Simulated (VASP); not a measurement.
# BaZrO3 (Pm-3m) in VASP: notebook

BaZrO3 is run at these levels: PBE; tasks: single point.

All numbers are computed with VASP 6.6.1; they aren't measurements. Logs are shortened: lines on timing, memory, paths and dates and some standing lists are left out, and cuts for length are marked.

### Step 1. The cell of the first run

Symmetry: Pm-3m, No. 221, cubic system. The conventional cell has a = 4.156 Å, b = 4.156 Å, c = 4.156 Å, α = 90.00°, β = 90.00°, γ = 90.00°. Ba (site symmetry m-3m) has 12 O at 2.94 Å and 8 Zr at 3.60 Å within 3.9 Å. Zr (site symmetry m-3m) has 6 O at 2.08 Å within 2.8 Å. O (site symmetry 4/mmm) has 2 Zr at 2.08 Å within 2.8 Å.

### Step 2. Single point, PBE

The input, INCAR:

```
ALGO     = Normal         # electronic algorithm
EDIFF    = 1E-6           # SCF threshold, eV
ENCUT    = 1340           # plane-wave cutoff, eV
GGA      = PE             # functional
GGA_COMPAT= F            
ISIF     = 2              # what is computed and relaxed
ISMEAR   = 0              # smearing method
LASPH    = T              # aspherical terms in the spheres
LCHARG   = F              # write CHGCAR
LREAL    = F              # projectors in reciprocal space
LWAVE    = F              # write WAVECAR
NBANDS   = 28             # bands
NELM     = 120            # most SCF steps
PREC     = Accurate       # precision mode
SIGMA    = 0.01           # smearing width, eV
```

The input, KPOINTS:

```
k-points
0
Gamma
  6 6 6
```

The input, POSCAR:

```
BaZrO3
1.0
    4.1561169902      0.0000000000      0.0000000000
    0.0000000000      4.1561169902      0.0000000000
    0.0000000000      0.0000000000      4.1561169902
Ba Zr O
1 1 3
Direct
    0.0000000000      0.0000000000      0.0000000000
    0.5000000000      0.5000000000      0.5000000000
    0.0000000000      0.5000000000      0.5000000000
    0.5000000000      0.0000000000      0.5000000000
    0.5000000000      0.5000000000      0.0000000000
```

Potentials or basis: VASP PAW PBE potentials, release 64 (Ba_sv, Zr_sv, O_h).

Command:

```bash
$ cat potpaw_PBE.64/Ba_sv/POTCAR potpaw_PBE.64/Zr_sv/POTCAR potpaw_PBE.64/O_h/POTCAR > POTCAR
$ mpirun -np 1 vasp_std > vasp.out
```

OUTCAR:

```text
EDIFF = 1E-6
   ENCUT = 1340
   GGA = PE
   ISIF = 2
   ISMEAR = 0
   LASPH = T
   LREAL = F
   NELM = 120
   PREC = Accurate

 ion  position               nearest neighbor table
   1  0.000  0.000  0.000-   3 2.94   4 2.94   5 2.94   3 2.94   4 2.94   3 2.94   5 2.94   3 2.94
                             4 2.94   5 2.94   4 2.94   5 2.94   2 3.60   2 3.60   2 3.60   2 3.60
   2  0.500  0.500  0.500-   3 2.08   4 2.08   5 2.08   5 2.08   4 2.08   3 2.08   1 3.60   1 3.60
                             1 3.60   1 3.60   1 3.60   1 3.60   1 3.60   1 3.60
   3  0.000  0.500  0.500-   2 2.08   2 2.08   1 2.94   1 2.94   1 2.94   1 2.94
   4  0.500  0.000  0.500-   2 2.08   2 2.08   1 2.94   1 2.94   1 2.94   1 2.94
   5  0.500  0.500  0.000-   2 2.08   2 2.08   1 2.94   1 2.94   1 2.94   1 2.94

  LATTYP: Found a simple cubic cell.
 ALAT       =     4.1561169902

  Lattice vectors:

 A1 = (   4.1561169902,   0.0000000000,   0.0000000000)
 A2 = (   0.0000000000,   4.1561169902,   0.0000000000)
 A3 = (   0.0000000000,   0.0000000000,   4.1561169902)

Analysis of symmetry for initial positions (statically):
=====================================================================
 Subroutine PRICEL returns:
 Original cell was already a primitive cell.

 Routine SETGRP: Setting up the symmetry group for a
 simple cubic supercell.

 Subroutine GETGRP returns: Found 48 space group operations
 (whereof 48 operations were pure point group operations)
 out of a pool of 48 trial point group operations.

The static configuration has the point symmetry O_h .

Analysis of symmetry for dynamics (positions and initial velocities):
=====================================================================
 Subroutine PRICEL returns:
 Original cell was already a primitive cell.

 Routine SETGRP: Setting up the symmetry group for a
 simple cubic supercell.

 Subroutine GETGRP returns: Found 48 space group operations
 (whereof 48 operations were pure point group operations)
 out of a pool of 48 trial point group operations.

The dynamic configuration has the point symmetry O_h .

 Subroutine INISYM returns: Found 48 space group operations
 (whereof 48 operations are pure point group operations),
 and found     1 'primitive' translations

----------------------------------------------------------------------------------------

                                     Primitive cell

  volume of cell :      71.7899

  direct lattice vectors                    reciprocal lattice vectors
     4.156116990  0.000000000  0.000000000     0.240609204  0.000000000  0.000000000
     0.000000000  4.156116990  0.000000000     0.000000000  0.240609204  0.000000000
     0.000000000  0.000000000  4.156116990     0.000000000  0.000000000  0.240609204

  length of vectors
     4.156116990  4.156116990  4.156116990     0.240609204  0.240609204  0.240609204

  position of ions in fractional coordinates (direct lattice)
     0.000000000  0.000000000  0.000000000
     0.500000000  0.500000000  0.500000000
     0.000000000  0.500000000  0.500000000
     0.500000000  0.000000000  0.500000000
     0.500000000  0.500000000  0.000000000

  ion indices of the primitive-cell ions
   primitive index   ion index
                 1           1
                 2           2
                 3           3
                 4           4
                 5           5

----------------------------------------------------------------------------------------

 KPOINTS: k-points

Automatic generation of k-mesh.
 Grid dimensions read from file:
 generate k-points for:    6    6    6

 Generating k-lattice:

  Cartesian coordinates                     Fractional coordinates (reciprocal lattice)
     0.040101534  0.000000000  0.000000000     0.166666667  0.000000000  0.000000000
     0.000000000  0.040101534  0.000000000     0.000000000  0.166666667  0.000000000
     0.000000000  0.000000000  0.040101534     0.000000000  0.000000000  0.166666667

  Length of vectors
     0.040101534  0.040101534  0.040101534

  Shift w.r.t. Gamma in fractional coordinates (k-lattice)
     0.000000000  0.000000000  0.000000000

 Subroutine IBZKPT returns following result:
 ===========================================

 Found     20 irreducible k-points:

 Following reciprocal coordinates:
            Coordinates               Weight
  0.000000  0.000000  0.000000      1.000000
  0.166667  0.000000  0.000000      6.000000
  0.333333  0.000000  0.000000      6.000000
  0.500000  0.000000  0.000000      3.000000
  0.166667  0.166667  0.000000     12.000000
  0.333333  0.166667  0.000000     24.000000
[... 12 lines left out ...]
  0.500000  0.500000  0.333333      6.000000
  0.500000  0.500000  0.500000      1.000000
   k-points           NKPTS =     20   k-points in BZ     NKDIM =     20   number of bands    NBANDS=     28
   number of dos      NEDOS =    301   number of ions     NIONS =      5
   total plane-waves  NPLWV = 125000
   dimension x,y,z NGX =    50 NGY =   50 NGZ =   50
   dimension x,y,z NGXF=   100 NGYF=  100 NGZF=  100
   ions per type =               1   1   3
   NGX,Y,Z   is equivalent  to a cutoff of  20.00, 20.00, 20.00 a.u.
   NGXF,Y,Z  is equivalent  to a cutoff of  40.00, 40.00, 40.00 a.u.
 SYSTEM =  unknown system
   PREC   = accura    normal or accurate (medium, high low for compatibility)
   ISTART =      0    job   : 0-new  1-cont  2-samecut
   ICHARG =      2    charge: 1-file 2-atom 10-const
   ISPIN  =      1    spin polarized calculation?
   LNONCOLLINEAR =      F non collinear calculations
   LSORBIT =      F    spin-orbit coupling
   LASPH  =      T    aspherical Exc in radial PAW
   ENCUT  = 1340.0 eV  98.49 Ry    9.92 a.u.  12.40 12.40 12.40*2*pi/ulx,y,z
   NELM   =    120;   NELMIN=  2; NELMDL= -5     # of ELM steps
   EDIFF  = 0.1E-05   stopping-criterion for ELM
   LREAL  =      F    real-space projection
   EDIFFG = 0.1E-04   stopping-criterion for IOM
   NSW    =      0    number of steps for IOM
   IBRION =     -1    ionic relax: 0-MD 1-quasi-New 2-CG
   NFREE  =      0    steps in history (QN), initial steepest desc. (CG)
   ISIF   =      2    stress and relaxation
   ISYM   =      2    0-nonsym 1-usesym 2-fastsym
   POTIM  = 0.5000    time-step for ionic-motion
   TEBEG  =    0.0;   TEEND  =   0.0 temperature during run
   PSTRESS=    0.0 pullay stress
   NELECT =      40.0000    total number of electrons
   NUPDOWN=      -1.0000    fix difference up-down
   EMIN   =  10.00;   EMAX   =-10.00  energy-range for DOS
   EFERMI =   0.00;   METHOD = LEGACY
   ISMEAR =     0;   SIGMA  =   0.01  broadening in eV -4-tet -1-fermi 0-gaus
   EFERMI_NEDOS =   21; number of points for ismear=-14 and -15
   IALGO  =     38    algorithm
   IMIX   =      4    mixing-type and parameters
     AMIX     =   0.40;   BMIX     =  1.00
     AMIX_MAG =   1.60;   BMIX_MAG =  1.00
  volume/ion in A,a.u.               =      14.36        96.89
  Fermi-wavevector in a.u.,A,eV,Ry     =   1.347122  2.545692 24.691021  1.814739
  Thomas-Fermi vector in A             =   2.474899
   LORBIT       =      0    0 simple, 1 ext, 2 COOP (PROOUT), +10 PAW based schemes
   GGA     = PE    functional components
   LHFCALC =     F    Hartree Fock is set to
   AEXX    =    0.0000 exact exchange contribution
   IVDW    =     0    specifies the selected vdW correction
   LEPSILON=     F    determine dielectric tensor
   LRPA    =     F    only Hartree local field effects (RPA)
 non-spin polarized calculation
 Gauss-broadening in eV      SIGMA  =   0.01
  energy-cutoff  :     1340.00
  volume of cell :       71.79
 maximum number of plane-waves:      8045
 NGX is ok and might be reduce to    50
   NGX = 25   NGY = 25   NGZ = 25

 number of electron      40.0000001 magnetization

 Free energy of the ion-electron system (eV)
  ---------------------------------------------------
  ext. energy  EPLUGINS =         0.00000000
  ---------------------------------------------------
  free energy    TOTEN  =       -41.62622326 eV

  energy without entropy =      -41.62622326  energy(sigma->0) =      -41.62622326

 E-fermi :   4.4359     XC(G=0): -10.9029

 val. band max:        4.2893495243   @ k =   0.5000   0.5000   0.5000
 cond. band min:       7.5384863832   @ k =   0.0000   0.0000   0.0000
 fundamental gap:      3.2491368590
 Fermi energy:         4.4359468870

 k-point     1 :       0.0000    0.0000    0.0000
  band No.  band energies     occupation
      1     -42.5675      2.00000
      2     -20.9456      2.00000
      3     -20.7649      2.00000
      4     -20.7649      2.00000
      5     -20.7649      2.00000
      6     -12.1196      2.00000
[... 20 lines left out ...]
     27      12.0141      0.00000
     28      12.0141      0.00000

 k-point     2 :       0.1667    0.0000    0.0000
  band No.  band energies     occupation
      1     -42.5666      2.00000
      2     -21.0221      2.00000
      3     -20.7629      2.00000
      4     -20.7629      2.00000
      5     -20.7433      2.00000
      6     -12.1352      2.00000
[... 20 lines left out ...]
     27      12.0159      0.00000
     28      12.6313      0.00000

 k-point     3 :       0.3333    0.0000    0.0000
  band No.  band energies     occupation
      1     -42.5646      2.00000
      2     -21.1610      2.00000
      3     -20.7589      2.00000
      4     -20.7589      2.00000
      5     -20.7076      2.00000
      6     -12.2581      2.00000
[... 20 lines left out ...]
     27      12.0132      0.00000
     28      12.4204      0.00000

 k-point     4 :       0.5000    0.0000    0.0000
  band No.  band energies     occupation
      1     -42.5637      2.00000
      2     -21.2263      2.00000
      3     -20.7569      2.00000
      4     -20.7569      2.00000
      5     -20.6908      2.00000
      6     -12.3251      2.00000
[... 454 lines left out ...]
     27      12.7032      0.00000
     28      13.4012      0.00000

 k-point    19 :       0.5000    0.5000    0.3333
  band No.  band energies     occupation
      1     -42.5570      2.00000
      2     -21.0316      2.00000
      3     -21.0316      2.00000
      4     -20.9622      2.00000
      5     -20.8088      2.00000
      6     -11.1362      2.00000
[... 20 lines left out ...]
     27      12.9683      0.00000
     28      13.7326      0.00000

 k-point    20 :       0.5000    0.5000    0.5000
  band No.  band energies     occupation
      1     -42.5561      2.00000
      2     -21.0288      2.00000
      3     -21.0288      2.00000
      4     -21.0288      2.00000
      5     -20.7986      2.00000
      6     -10.8259      2.00000
[... 20 lines left out ...]
     27      13.6048      0.00000
     28      13.6048      0.00000

------------------------ aborting loop because EDIFF is reached ----------------------------------------

  FORCE on cell =-STRESS in cart. coord.  units (eV):
  Direction    XX          YY          ZZ          XY          YZ          ZX
  --------------------------------------------------------------------------------------
  -------------------------------------------------------------------------------------
  Total        4.2728883      4.2728883      4.2728883      0.0000000      0.0000000     -0.0000000
  in kB       95.3605675     95.3605675     95.3605675      0.0000000      0.0000000     -0.0000000
  external PRESSURE =      95.3605675 kB  Pullay stress =       0.0000000 kB

 VOLUME and BASIS-vectors are now :
 -----------------------------------------------------------------------------
  energy-cutoff  :     1340.00
  volume of cell :       71.79
      direct lattice vectors                 reciprocal lattice vectors
     4.156116990  0.000000000  0.000000000     0.240609204  0.000000000  0.000000000
     0.000000000  4.156116990  0.000000000     0.000000000  0.240609204  0.000000000
     0.000000000  0.000000000  4.156116990     0.000000000  0.000000000  0.240609204

 POSITION                                       TOTAL-FORCE (eV/Angst)
 -----------------------------------------------------------------------------------
      0.00000      0.00000      0.00000         0.000000      0.000000      0.000000
      2.07806      2.07806      2.07806         0.000000      0.000000      0.000000
      0.00000      2.07806      2.07806         0.000000      0.000000      0.000000
      2.07806      0.00000      2.07806         0.000000      0.000000      0.000000
      2.07806      2.07806      0.00000         0.000000      0.000000      0.000000
 -----------------------------------------------------------------------------------
    total drift:                                0.000000     -0.000000      0.000000

  FREE ENERGIE OF THE ION-ELECTRON SYSTEM (eV)
  ---------------------------------------------------
  free  energy   TOTEN  =       -41.6262232620 eV

  energy  without entropy=      -41.6262232620  energy(sigma->0) =      -41.62622326
```

Run time: 2.2 min. Hardware: 1 thread of AMD EPYC 7R13 (Zen 3), shared host; peak memory 0.42 GiB.

What came out:

```
Free energy            : -41.6262 eV
Pressure               : 9.5 GPa
Band gap on the k mesh : 3.25 eV (least direct gap 3.44 eV)
```

Levels at points of the mesh, in eV from the valence-band top:
```
           k point  band 17  band 18  band 19  band 20  band 21  band 22  band 23  band 24
(0.00, 0.00, 0.00)    -1.02    -0.19    -0.19    -0.19     3.25     3.25     3.25     4.69
(0.50, 0.00, 0.00)    -1.76    -1.75    -0.41    -0.41     3.72     5.88     5.88     6.53
(0.50, 0.50, 0.00)    -0.93    -0.93    -0.72    -0.08     5.85     5.85     6.61     6.66
(0.50, 0.50, 0.50)    -2.55     0.00     0.00     0.00     6.08     6.08     6.08     7.23
```

Caveat: the cell stands under pressure; spin-orbit coupling is left out, which moves the levels of the heavy elements. A k mesh can miss the band edges.

### Step 3. Single point, PBE

This run uses another cell than the first one, of 13.99 Å³/atom.

The input, INCAR:

```
SYSTEM = BaZrO3
ALGO = Normal ; EDIFF = 1E-6
ENCUT = 1340 ; GGA = PE
GGA_COMPAT = .FALSE. ; ISIF = 2
ISMEAR = 0 ; LASPH = .TRUE.
LCHARG = .FALSE. ; LREAL = .FALSE.
LWAVE = .FALSE. ; NBANDS = 28
NELM = 120 ; PREC = Accurate
SIGMA = 0.01
```

The input, KPOINTS:

```
k-points
0
G
  6 6 6
  0 0 0
```

POSCAR, as its differences from that of step 2:

```diff
@@ -2,5 +2,5 @@
 1.0
-    4.1561169902      0.0000000000      0.0000000000
-    0.0000000000      4.1561169902      0.0000000000
-    0.0000000000      0.0000000000      4.1561169902
+    4.1202866125      0.0000000000      0.0000000000
+    0.0000000000      4.1202866125      0.0000000000
+    0.0000000000      0.0000000000      4.1202866125
 Ba Zr O
```

Potentials or basis: VASP PAW PBE potentials, release 64 (Ba_sv, Zr_sv, O_h).

Command:

```bash
$ cat potpaw_PBE.64/Ba_sv/POTCAR potpaw_PBE.64/Zr_sv/POTCAR potpaw_PBE.64/O_h/POTCAR > POTCAR
$ mpirun -np 1 vasp_std > vasp.out
```

Wall time 79 s (1 thread of Intel Xeon 6975P-C (Granite Rapids), shared host); peak memory 0.44 GiB.

It converged, with:

```
Free energy            : -41.4847 eV
Pressure               : 14.9 GPa
Band gap on the k mesh : 3.30 eV (least direct gap 3.46 eV)
```

Levels at points of the mesh, in eV from the valence-band top:
```csv
k point,band 17,band 18,band 19,band 20,band 21,band 22,band 23,band 24
"(0.00, 0.00, 0.00)",-1.06,-0.15,-0.15,-0.15,3.30,3.30,3.30,4.72
"(0.50, 0.00, 0.00)",-1.80,-1.80,-0.36,-0.36,3.80,6.06,6.06,6.63
"(0.50, 0.50, 0.00)",-0.92,-0.92,-0.64,-0.08,6.02,6.02,6.75,6.82
"(0.50, 0.50, 0.50)",-2.56,0.00,0.00,0.00,6.19,6.19,6.19,7.46
```

Caveat: the cell stands under pressure; spin-orbit coupling is left out, which moves the levels of the heavy elements.
